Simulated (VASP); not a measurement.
A run of VASP 6.6.1:

INCAR

```
ALGO     = Normal         # electronic algorithm
EDIFF    = 1E-6           # SCF threshold, eV
ENCUT    = 520            # plane-wave cutoff, eV
ISIF     = 2              # what is computed and relaxed
ISMEAR   = -1             # smearing method
LASPH    = T              # aspherical terms in the spheres
LCHARG   = F              # write CHGCAR
LREAL    = F              # projectors in reciprocal space
LWAVE    = F              # write WAVECAR
NBANDS   = 20             # bands
NELM     = 60             # most SCF steps
PREC     = Accurate       # precision mode
SIGMA    = 0.15           # smearing width, eV
```

File KPOINTS:

```
k-points
0
Gamma
  12 12 12
```

The input POSCAR:

```
Y2C
1.0
    1.7657441994      1.0194528888      6.0197887951
   -1.7657441994      1.0194528888      6.0197887951
    0.0000000000     -2.0389057777      6.0197887950
Y C
2 1
Direct
    0.2600207943      0.2600207943      0.2600207943
    0.7399792057      0.7399792057      0.7399792057
    0.0000000000      0.0000000000      0.0000000000
```

Potentials or basis: VASP PAW LDA potentials, release 64 (Y_sv, C).

Command:

```sh
$ cat potpaw_LDA.64/Y_sv/POTCAR potpaw_LDA.64/C/POTCAR > POTCAR
$ mpirun -np 1 vasp_std > vasp.out
```

Hardware: 1 thread of Intel Xeon 8259CL, with other jobs on the host.

Estimate the wall time of this run.

Run time: 14 min on 1 thread of Intel Xeon 8259CL, with other jobs on the host, peak memory 0.45 GiB. Counts: scf iterations 14, k points 189.
